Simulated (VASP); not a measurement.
GaAs:

```xyz
4
Lattice="3.9903 0.0000 0.0000 -1.9952 3.4557 0.0000 0.0000 0.0000 6.5784" Properties=species:S:1:pos:R:3 pbc="T T T"
Ga    0.0000    2.3038    0.0001
Ga    1.9952    1.1519    3.2893
As    0.0000    2.3038    2.4602
As    1.9952    1.1519    5.7494
```

Base run:

| Property | Result |
| --- | --- |
| Program | VASP 6.6.1 |
| Functional | PBEsol |
| Potentials or basis | VASP PAW PBE potentials, release 64 (Ga_d, As) |
| Cutoff | 520 eV |
| k mesh | 6 × 6 × 3 |
| Occupations | gaussian, width 0.03 eV |
| Spin | no spin polarisation |

Its results: band gap on the k mesh 0.43 eV; pressure 0.0 GPa.

Problem. The run is repeated on the same cell with these changes: functional from PBEsol to HSE06. What comes out?

Solution. Band gap on the k mesh 1.39 eV; pressure 0.7 GPa.

Caveats: the PAW data sets were made with another functional, which shifts forces and pressure a little.

Wall time of the runs with 4 atoms in the input: PBEsol band structure, 16 s; HSE06 band structure, 34 min. They ran on 4 MPI ranks of Intel Xeon Platinum 8259CL (Skylake/Cascade Lake). The times give a sense of scale, and aren't a controlled comparison. The hosts were shared, so the times are rough.
